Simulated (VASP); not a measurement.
CaYNO: single point with PBE

Crystal: CaYNO.

```xyz
8
Lattice="3.4158 0.0000 0.0000 0.0000 3.4158 0.0000 0.0000 0.0000 9.8074" Properties=species:S:1:pos:R:3 pbc="T T T"
Ca    0.0000    0.0000    0.0070
Ca    1.7079    1.7079    2.4303
O     1.7079    1.7079   -0.0139
O     0.0000    0.0000    2.4513
Y     0.0000    0.0000    4.8970
Y     1.7079    1.7079    7.3478
N     1.7079    1.7079    4.9210
N     0.0000    0.0000    7.3238
```

| Property | Result |
| --- | --- |
| Program | VASP 6.6.1 |
| Task | single point |
| Functional | PBE |
| Potentials or basis | VASP PAW PBE potentials, release 64 (Ca_sv, O, Y_sv, N) |
| Cutoff | 520 eV |
| k mesh | 8 × 8 × 4 |
| Occupations | gaussian, width 0.03 eV |
| Spin | no spin polarisation |

```yaml
Pressure: 2.0 GPa
Largest_force: 0.021 eV/Å
Band_gap_on_the_k_mesh: 0.62 eV
```

Forces on the atoms (eV/Å):
```
Ca   0.000  0.000 -0.003
Ca   0.000  0.000  0.003
O    0.000  0.000 -0.021
O    0.000  0.000  0.021
Y    0.000  0.000  0.011
Y    0.000  0.000 -0.011
N    0.000  0.000  0.019
N    0.000  0.000 -0.019
```

Stress tensor (GPa, compression positive):
```
2.93 0.00 0.00
0.00 2.93 0.00
0.00 0.00 0.12
```

Levels at points of the mesh, in eV from the valence-band top:
```csv
k point,band 30,band 31,band 32,band 33,band 34,band 35
"(0.00, 0.00, 0.00)",-0.26,0.00,0.00,0.62,1.86,2.47
"(0.50, 0.00, 0.00)",-2.05,-1.74,-1.74,4.51,4.51,5.20
"(0.50, 0.50, 0.00)",-0.91,-0.61,-0.61,0.94,0.94,4.08
"(0.00, 0.00, 0.50)",-0.25,-0.02,-0.02,0.66,1.60,2.92
"(0.50, 0.00, 0.50)",-2.06,-1.81,-1.81,4.73,4.73,4.96
"(0.50, 0.50, 0.50)",-1.14,-0.76,-0.76,1.58,1.58,2.51
```

Run time: 5.8 min on 1 thread of Intel Xeon 8259CL, with other jobs on the host, peak memory 0.39 GiB.

Caveat: semilocal functionals underestimate gaps, and a narrow one can read as zero. A k mesh can miss the band edges.
